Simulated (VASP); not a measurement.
Wanted: the native input for a VASP 6.6.1 run.

```
Task                   : single point
Functional             : PBEsol
Dispersion             : D4
Potentials or basis    : VASP PAW PBE potentials, release 64 (Cu)
Cutoff                 : 520 eV
k mesh                 : 15 × 15 × 1
Occupations            : methfessel-paxton, width 0.1 eV
Spin                   : no spin polarisation
Dipole correction      : yes
Further INCAR settings : ALGO = Normal; EDIFF = 1e-06; NBANDS = 24; NELMDL = -8
```

The structure of Cu lies in POSCAR:

```
Cu
1.0
    2.4987496745      0.0000000000      0.0000000000
   -1.2493748372      2.1639806958      0.0000000000
    0.0000000000      0.0000000000     20.9804600188
Cu
3
Direct
    0.0000000000      0.0000000000      0.3336437806
    0.6666666667      0.3333333333      0.4305088222
    0.3333333333      0.6666666667      0.5269282475
```

The input as run:

INCAR

```
SYSTEM = Cu
PREC = Accurate
ENCUT = 520
EDIFF = 1E-6
ISMEAR = 1
SIGMA = 0.1
LREAL = .False.
LASPH = .True.
NELM = 120
ALGO = Normal
ISIF = 2
LWAVE = .False.
LCHARG = .False.
LDIPOL = .True.
IDIPOL = 3
DIPOL = 0.5 0.5 0.430
GGA = PS
IVDW = 13
NBANDS = 24
GGA_COMPAT = .False.
NELMDL = -8
```

KPOINTS

```
regular mesh
0
Gamma
  15 15 1
  0 0 0
```

Potentials or basis: VASP PAW PBE potentials, release 64 (Cu).

The run is started by

```sh
$ cat potpaw_PBE.64/Cu/POTCAR > POTCAR
$ mpirun -np 1 vasp_std > vasp.out
```

Results of the run:

```
Largest force              : 0.073 eV/Å
Band gap on the k mesh     : zero (an odd number of electrons rules out a gap without spin polarisation)
Dispersion energy per atom : -0.218 eV
```

Caveat: the PAW data sets were made with another functional, which shifts forces and pressure a little.

Run time: 100 s on 1 thread of Intel Xeon 8481C, with other jobs on the host, peak memory 0.26 GiB.
